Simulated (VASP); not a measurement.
# BaZrO3 in VASP: further runs

Runs on BaZrO3. Level: PBE. Tasks: single point.

Everything below comes from runs of VASP 6.6.1. Logs are shortened: lines on timing, memory, paths and dates and some standing lists are left out, and cuts for length are marked.

**1. The cell of the first run**

Symmetry: P4/mmm, No. 123, tetragonal system. Conventional cell: a = 4.227 Å, b = 4.227 Å, c = 4.143 Å, α = 90.00°, β = 90.00°, γ = 90.00°. Ba (site symmetry 4/mmm) has 12 O at 2.96 to 2.99 Å and 8 Zr at 3.64 Å within 3.9 Å. Within 2.7 Å of Zr (site symmetry 4/mmm) lie 6 O at 2.07 to 2.11 Å. O (site symmetry mmm) has 2 Zr at 2.11 Å within 2.8 Å. O (site symmetry 4/mmm) has 2 Zr at 2.07 Å within 2.7 Å.

**2. Single point, PBE, non-collinear spin, zero start, spin-orbit coupling**

INCAR reads:

```
PREC = Accurate
ENCUT = 520
EDIFF = 1E-6
ISMEAR = 0
SIGMA = 0.05
LREAL = F
LASPH = T
NELM = 150
ALGO = Normal
ISIF = 2
LWAVE = F
LCHARG = F
LNONCOLLINEAR = T
MAGMOM = 0 0 0 0 0 0 0 0 0 0 0 0 0 0 0
LORBIT = 11
LSORBIT = T
GGA_COMPAT = F
LORBMOM = T
LMAXMIX = 4
GGA = PE
NBANDS = 55
```

KPOINTS reads:

```
regular mesh
0
Gamma
  6 6 6
```

POSCAR reads:

```
BaZrO3
1.0
    4.2271748875      0.0000000000      0.0000000000
    0.0000000000      4.1426313898      0.0000000000
    0.0000000000      0.0000000000      4.2271748875
Ba Zr O
1 1 3
Direct
    0.0000000000      0.0000000000      0.0000000000
    0.5000000000      0.5000000000      0.5000000000
    0.0000000000      0.5000000000      0.5000000000
    0.5000000000      0.5000000000      0.0000000000
    0.5000000000      0.0000000000      0.5000000000
```

Potentials or basis: VASP PAW PBE potentials, release 64 (Ba_sv, Zr_sv, O).

Launch:

```sh
cat potpaw_PBE.64/Ba_sv/POTCAR potpaw_PBE.64/Zr_sv/POTCAR potpaw_PBE.64/O/POTCAR > POTCAR
mpirun -np 1 vasp_ncl > vasp.out
```

OUTCAR:

```text
PREC = Accurate
   ENCUT = 520
   EDIFF = 1E-6
   ISMEAR = 0
   LREAL = F
   LASPH = T
   NELM = 150
   ISIF = 2
   LNONCOLLINEAR = T
   LORBIT = 11
   LSORBIT = T
   GGA = PE

 ion  position               nearest neighbor table
   1  0.000  0.000  0.000-   3 2.96   4 2.96   3 2.96   3 2.96   4 2.96   3 2.96   4 2.96   4 2.96
                             5 2.99   5 2.99   5 2.99   5 2.99   2 3.64   2 3.64   2 3.64   2 3.64
   2  0.500  0.500  0.500-   5 2.07   5 2.07   3 2.11   4 2.11   4 2.11   3 2.11   1 3.64   1 3.64
                             1 3.64   1 3.64   1 3.64   1 3.64   1 3.64   1 3.64
   3  0.000  0.500  0.500-   2 2.11   2 2.11   1 2.96   1 2.96   1 2.96   1 2.96
   4  0.500  0.500  0.000-   2 2.11   2 2.11   1 2.96   1 2.96   1 2.96   1 2.96
   5  0.500  0.000  0.500-   2 2.07   2 2.07   1 2.99   1 2.99   1 2.99   1 2.99

  LATTYP: Found a simple tetragonal cell.
 ALAT       =     4.2271748875
 C/A-ratio  =     0.9800000000

  Lattice vectors:

 A1 = (  -4.2271748875,   0.0000000000,   0.0000000000)
 A2 = (   0.0000000000,   0.0000000000,   4.2271748875)
 A3 = (   0.0000000000,   4.1426313898,   0.0000000000)

Analysis of symmetry for initial positions (statically):
=====================================================================
 Subroutine PRICEL returns:
 Original cell was already a primitive cell.

 Routine SETGRP: Setting up the symmetry group for a
 simple tetragonal supercell.

 Subroutine GETGRP returns: Found 16 space group operations
 (whereof 16 operations were pure point group operations)
 out of a pool of 16 trial point group operations.

The static configuration has the point symmetry D_4h.

Analysis of symmetry for dynamics (positions and initial velocities):
=====================================================================
 Subroutine PRICEL returns:
 Original cell was already a primitive cell.

 Routine SETGRP: Setting up the symmetry group for a
 simple tetragonal supercell.

 Subroutine GETGRP returns: Found 16 space group operations
 (whereof 16 operations were pure point group operations)
 out of a pool of 16 trial point group operations.

The dynamic configuration has the point symmetry D_4h.

Analysis of structural, dynamic, and magnetic symmetry:
=====================================================================
 Subroutine PRICEL returns:
 Original cell was already a primitive cell.

 Routine SETGRP: Setting up the symmetry group for a
 simple tetragonal supercell.

 Subroutine GETGRP returns: Found 16 space group operations
 (whereof 16 operations were pure point group operations)
 out of a pool of 16 trial point group operations.

[... 1523 lines left out ...]

  energy  without entropy=      -41.9416108589  energy(sigma->0) =      -41.94161086

 orbital moment (x)

 # of ion     p       d       tot
 ----------------------------------------
  1        -0.000  -0.000  -0.000
  2         0.000   0.000   0.000
  3         0.000   0.000   0.000
  4         0.000   0.000   0.000
  5         0.000   0.000   0.000
 ----------------------------------------
            0.000   0.000   0.000

 orbital moment (y)

 # of ion     p       d       tot
 ----------------------------------------
  1        -0.000  -0.000  -0.000
  2        -0.000   0.000   0.000
  3        -0.000   0.000  -0.000
  4        -0.000   0.000  -0.000
  5         0.000   0.000   0.000
 ----------------------------------------
           -0.000   0.000   0.000

 orbital moment (z)

 # of ion     p       d       tot
 ----------------------------------------
  1         0.000   0.000   0.000
  2         0.000   0.000   0.000
  3         0.000   0.000   0.000
  4         0.000   0.000   0.000
  5         0.000   0.000   0.000
 ----------------------------------------
            0.000   0.000   0.000

 Spin-Orbit-Coupling matrix elements

 Ion:    1  E_soc:     -0.3844982
 l=   1
     0.0000000    -0.0639493    -0.0639493
    -0.0639493     0.0000000    -0.0639250
    -0.0639493    -0.0639250     0.0000000
 l=   2
     0.0000000    -0.0000330     0.0000000    -0.0000316    -0.0001110
    -0.0000330     0.0000000    -0.0000840    -0.0000316    -0.0000270
     0.0000000    -0.0000840     0.0000000    -0.0000805     0.0000000
    -0.0000316    -0.0000316    -0.0000805     0.0000000    -0.0000268
    -0.0001110    -0.0000270     0.0000000    -0.0000268     0.0000000
 l=   3
     0.0000000     0.0000000     0.0000000     0.0000000     0.0000000     0.0000000     0.0000000
     0.0000000     0.0000000     0.0000000     0.0000000     0.0000000     0.0000000     0.0000000
     0.0000000     0.0000000     0.0000000     0.0000000     0.0000000     0.0000000     0.0000000
     0.0000000     0.0000000     0.0000000     0.0000000     0.0000000     0.0000000     0.0000000
[... 69 lines left out ...]
 l=   2
     0.0000000     0.0000000     0.0000000     0.0000000     0.0000000
     0.0000000     0.0000000     0.0000000     0.0000000     0.0000000
     0.0000000     0.0000000     0.0000000     0.0000000     0.0000000
     0.0000000     0.0000000     0.0000000     0.0000000     0.0000000
     0.0000000     0.0000000     0.0000000     0.0000000     0.0000000
 l=   3
     0.0000000     0.0000000     0.0000000     0.0000000     0.0000000     0.0000000     0.0000000
     0.0000000     0.0000000     0.0000000     0.0000000     0.0000000     0.0000000     0.0000000
     0.0000000     0.0000000     0.0000000     0.0000000     0.0000000     0.0000000     0.0000000
     0.0000000     0.0000000     0.0000000     0.0000000     0.0000000     0.0000000     0.0000000
     0.0000000     0.0000000     0.0000000     0.0000000     0.0000000     0.0000000     0.0000000
     0.0000000     0.0000000     0.0000000     0.0000000     0.0000000     0.0000000     0.0000000
     0.0000000     0.0000000     0.0000000     0.0000000     0.0000000     0.0000000     0.0000000

 total charge

# of ion       s       p       d       tot
------------------------------------------
    1        2.001   5.632   0.268   7.902
    2        2.199   6.086   1.426   9.711
    3        1.560   3.479   0.000   5.039
    4        1.560   3.479   0.000   5.039
    5        1.564   3.495   0.000   5.059
--------------------------------------------------
tot          8.885  22.171   1.694  32.750

 magnetization (x)

# of ion       s       p       d       tot
------------------------------------------
    1        0.000  -0.000   0.000   0.000
    2        0.000   0.000  -0.000  -0.000
    3        0.000   0.000   0.000   0.000
    4        0.000   0.000   0.000   0.000
    5       -0.000  -0.000   0.000  -0.000
--------------------------------------------------
tot         -0.000  -0.000   0.000   0.000

 magnetization (y)

# of ion       s       p       d       tot
------------------------------------------
    1        0.000   0.000   0.000   0.000
    2        0.000   0.000  -0.000  -0.000
    3       -0.000   0.000   0.000   0.000
    4        0.000   0.000   0.000   0.000
    5        0.000   0.000   0.000   0.000
--------------------------------------------------
tot          0.000   0.000   0.000   0.000

 magnetization (z)

# of ion       s       p       d       tot
------------------------------------------
    1        0.000  -0.000   0.000   0.000
    2        0.000   0.000   0.000   0.000
    3       -0.000   0.000   0.000  -0.000
    4       -0.000  -0.000   0.000  -0.000
    5        0.000   0.000   0.000   0.000
--------------------------------------------------
tot          0.000  -0.000   0.000   0.000
```

OSZICAR:

```text
N       E                     dE             d eps       ncg     rms          rms(c)
DAV:   1     0.327257483559E+03    0.32726E+03   -0.21380E+04  4400   0.143E+03
DAV:   2    -0.227862640368E+02   -0.35004E+03   -0.33354E+03  5449   0.368E+02
DAV:   3    -0.480858091131E+02   -0.25300E+02   -0.25132E+02  6124   0.942E+01
DAV:   4    -0.494758168613E+02   -0.13900E+01   -0.13878E+01  6636   0.170E+01
DAV:   5    -0.495340543520E+02   -0.58237E-01   -0.58232E-01  5763   0.247E+00    0.301E+01
DAV:   6    -0.419707593130E+02    0.75633E+01   -0.36039E+01  5346   0.394E+01    0.131E+01
DAV:   7    -0.419565062657E+02    0.14253E-01   -0.30983E+00  6290   0.961E+00    0.797E+00
DAV:   8    -0.419441351631E+02    0.12371E-01   -0.36017E-01  5219   0.425E+00    0.728E-01
DAV:   9    -0.419401268145E+02    0.40083E-02   -0.62065E-02  5710   0.137E+00    0.513E-01
DAV:  10    -0.419416871492E+02   -0.15603E-02   -0.13764E-02  5411   0.949E-01    0.281E-01
DAV:  11    -0.419416224516E+02    0.64698E-04   -0.11953E-03  5365   0.255E-01    0.721E-02
DAV:  12    -0.419415811325E+02    0.41319E-04   -0.21406E-04  5883   0.995E-02    0.286E-02
DAV:  13    -0.419416153305E+02   -0.34198E-04   -0.74622E-05  5177   0.580E-02    0.277E-02
DAV:  14    -0.419416110769E+02    0.42536E-05   -0.20586E-05  5769   0.303E-02    0.499E-03
DAV:  15    -0.419416108589E+02    0.21801E-06   -0.44125E-06  5417   0.123E-02
   1 F= -.41941611E+02 E0= -.41941611E+02  d E =-.550531E-19  mag=    -0.0000    -0.0000    -0.0000
```

stdout:

```text
POSCAR found type information on POSCAR BaZrO
 POSCAR found :  3 types and       5 ions
 scaLAPACK will be used
 LDA part: xc-table for (Slater+PW92), standard interpolation
 POSCAR, INCAR and KPOINTS ok, starting setup
 FFT: planning ... GRIDC
 FFT: planning ... GRID_SOFT
 FFT: planning ... GRID
 WAVECAR not read
 entering main loop
```

Run time: 2.5 min. Hardware: 1 thread of Intel Xeon 6975P-C (Granite Rapids), shared host; peak memory 0.45 GiB.

Results:

| Item | Value |
| --- | --- |
| Free energy | -41.9416 eV |
| Pressure | 4.3 GPa |
| Net moment | 0.00 μB per cell |
| Valence electrons inside the program's atomic spheres | Ba 7.90; Zr 9.71; O 5.04, 5.06 (each value once) |

Stress tensor (GPa, compression positive):
```
2.65 0.00 0.00
0.00 7.57 0.00
0.00 0.00 2.65
```

Moments on the atoms (μB; x, y, z):
```
Ba  0.00 0.00 0.00
Zr  0.00 0.00 0.00
O   0.00 0.00 0.00
O   0.00 0.00 0.00
O   0.00 0.00 0.00
```

Caveat: the cell stands under pressure.

**3. Single point, PBE, non-collinear spin, zero start, spin-orbit coupling (atom 5 (O) moved 0.02 Å along z)**

INCAR reads:

```
SYSTEM = BaZrO3
PREC = Accurate
ENCUT = 520
EDIFF = 1E-6
ISMEAR = 0
SIGMA = 0.05
LREAL = .False.
LASPH = .True.
NELM = 150
ALGO = Normal
ISIF = 2
LWAVE = .False.
LCHARG = .False.
MAGMOM = 0 0 0 0 0 0 0 0 0 0 0 0 0 0 0
LORBIT = 11
LSORBIT = .True.
GGA_COMPAT = .False.
LORBMOM = .True.
LMAXMIX = 4
GGA = PE
NBANDS = 55
```

KPOINTS reads:

```
regular mesh
0
Gamma
  6 6 6
  0 0 0
```

POSCAR reads:

```
BaZrO3
1.0
    4.2271748875      0.0000000000      0.0000000000
    0.0000000000      4.2271748875      0.0000000000
    0.0000000000      0.0000000000      4.2271748875
Ba Zr O
1 1 3
Direct
    0.0000000000      0.0000000000      0.0000000000
    0.5000000000      0.5000000000      0.5000000000
    0.0000000000      0.5000000000      0.5000000000
    0.5000000000      0.5000000000      0.0000000000
    0.5000000000      0.0000000000      0.5047312923
```

Potentials or basis: VASP PAW PBE potentials, release 64 (Ba_sv, Zr_sv, O).

Launch:

```sh
cat potpaw_PBE.64/Ba_sv/POTCAR potpaw_PBE.64/Zr_sv/POTCAR potpaw_PBE.64/O/POTCAR > POTCAR
mpirun -np 1 vasp_ncl > vasp.out
```

OUTCAR:

```text
SYSTEM = BaZrO3
   PREC = Accurate
   ENCUT = 520
   EDIFF = 1E-6
   ISMEAR = 0
   LREAL = .False.
   LASPH = .True.
   NELM = 150
   ISIF = 2
   LORBIT = 11
   LSORBIT = .True.
   GGA = PE

 ion  position               nearest neighbor table
   1  0.000  0.000  0.000-   5 2.97   5 2.97   3 2.99   3 2.99   3 2.99   4 2.99   3 2.99   4 2.99
                             4 2.99   4 2.99   5 3.00   5 3.00   2 3.66   2 3.66   2 3.66   2 3.66
   2  0.500  0.500  0.500-   3 2.11   4 2.11   4 2.11   3 2.11   5 2.11   5 2.11   1 3.66   1 3.66
                             1 3.66   1 3.66   1 3.66   1 3.66   1 3.66   1 3.66
   3  0.000  0.500  0.500-   2 2.11   2 2.11   1 2.99   1 2.99   1 2.99   1 2.99
   4  0.500  0.500  0.000-   2 2.11   2 2.11   1 2.99   1 2.99   1 2.99   1 2.99
   5  0.500  0.000  0.505-   2 2.11   2 2.11   1 2.97   1 2.97   1 3.00   1 3.00

  LATTYP: Found a simple cubic cell.
[... 1708 lines left out ...]

 total charge

# of ion       s       p       d       tot
------------------------------------------
    1        2.000   5.630   0.258   7.888
    2        2.193   6.078   1.398   9.669
    3        1.560   3.474   0.000   5.034
    4        1.560   3.474   0.000   5.034
    5        1.560   3.474   0.000   5.034
--------------------------------------------------
tot          8.875  22.130   1.656  32.661

 magnetization (x)

# of ion       s       p       d       tot
------------------------------------------
    1        0.000   0.000   0.000   0.000
    2        0.000   0.000   0.000   0.000
    3        0.000   0.000   0.000   0.000
    4        0.000   0.000   0.000   0.000
    5        0.000   0.000   0.000   0.000
--------------------------------------------------
tot          0.000   0.000   0.000   0.000

 magnetization (y)

# of ion       s       p       d       tot
------------------------------------------
    1        0.000   0.000   0.000   0.000
    2        0.000   0.000   0.000   0.000
    3        0.000   0.000   0.000   0.000
    4        0.000   0.000   0.000   0.000
    5        0.000   0.000   0.000   0.000
--------------------------------------------------
tot          0.000   0.000   0.000   0.000

 magnetization (z)

# of ion       s       p       d       tot
------------------------------------------
    1        0.000   0.000   0.000   0.000
    2        0.000   0.000   0.000   0.000
    3        0.000   0.000   0.000   0.000
    4        0.000   0.000   0.000   0.000
    5        0.000   0.000   0.000   0.000
--------------------------------------------------
tot          0.000   0.000   0.000   0.000
```

OSZICAR:

```text
N       E                     dE             d eps       ncg     rms          rms(c)
DAV:   1     0.327359426522E+03    0.32736E+03   -0.21245E+04 10560   0.142E+03
DAV:   2    -0.227590779907E+02   -0.35012E+03   -0.33415E+03 13015   0.367E+02
DAV:   3    -0.482319378513E+02   -0.25473E+02   -0.25309E+02 14607   0.944E+01
DAV:   4    -0.495734931831E+02   -0.13416E+01   -0.13394E+01 15966   0.168E+01
DAV:   5    -0.496322092813E+02   -0.58716E-01   -0.58711E-01 13687   0.247E+00    0.288E+01
DAV:   6    -0.420319362719E+02    0.76003E+01   -0.36656E+01 12885   0.390E+01    0.125E+01
DAV:   7    -0.419997942240E+02    0.32142E-01   -0.31892E+00 15126   0.971E+00    0.762E+00
DAV:   8    -0.419840522337E+02    0.15742E-01   -0.38899E-01 12597   0.434E+00    0.736E-01
DAV:   9    -0.419802278435E+02    0.38244E-02   -0.64595E-02 13892   0.138E+00    0.531E-01
DAV:  10    -0.419819463512E+02   -0.17185E-02   -0.15404E-02 13213   0.100E+00    0.296E-01
DAV:  11    -0.419817900136E+02    0.15634E-03   -0.14360E-03 12707   0.282E-01    0.744E-02
DAV:  12    -0.419817495745E+02    0.40439E-04   -0.22391E-04 14478   0.994E-02    0.290E-02
DAV:  13    -0.419817899134E+02   -0.40339E-04   -0.94081E-05 12440   0.637E-02    0.326E-02
DAV:  14    -0.419817820221E+02    0.78913E-05   -0.33973E-05 13371   0.377E-02    0.444E-03
DAV:  15    -0.419817821376E+02   -0.11549E-06   -0.37777E-06 14433   0.115E-02
   1 F= -.41981782E+02 E0= -.41981782E+02  d E =-.243271E-26  mag=    -0.0000    -0.0000    -0.0000
```

It took 5.1 min on 1 thread of Intel Xeon 6975P-C (Granite Rapids), shared host; peak memory 0.69 GiB.

Results:

```
Free energy                                           : -41.9818 eV
Pressure                                              : 0.9 GPa
Largest force                                         : 0.067 eV/Å
Net moment                                            : 0.00 μB per cell
Valence electrons inside the program's atomic spheres : Ba 7.89; Zr 9.67; O 5.03
```

Forces on the atoms (eV/Å):
```
Ba   0.000  0.000 -0.010
Zr   0.000  0.000  0.009
O    0.000  0.000 -0.011
O    0.000  0.000  0.067
O    0.000  0.000 -0.055
```

Moments on the atoms (μB; x, y, z):
```
Ba  0.00 0.00 0.00
Zr  0.00 0.00 0.00
O   0.00 0.00 0.00
O   0.00 0.00 0.00
O   0.00 0.00 0.00
```

Caveat: the cell differs from its parent crystal (atom 5 (O) moved 0.02 Å along z).
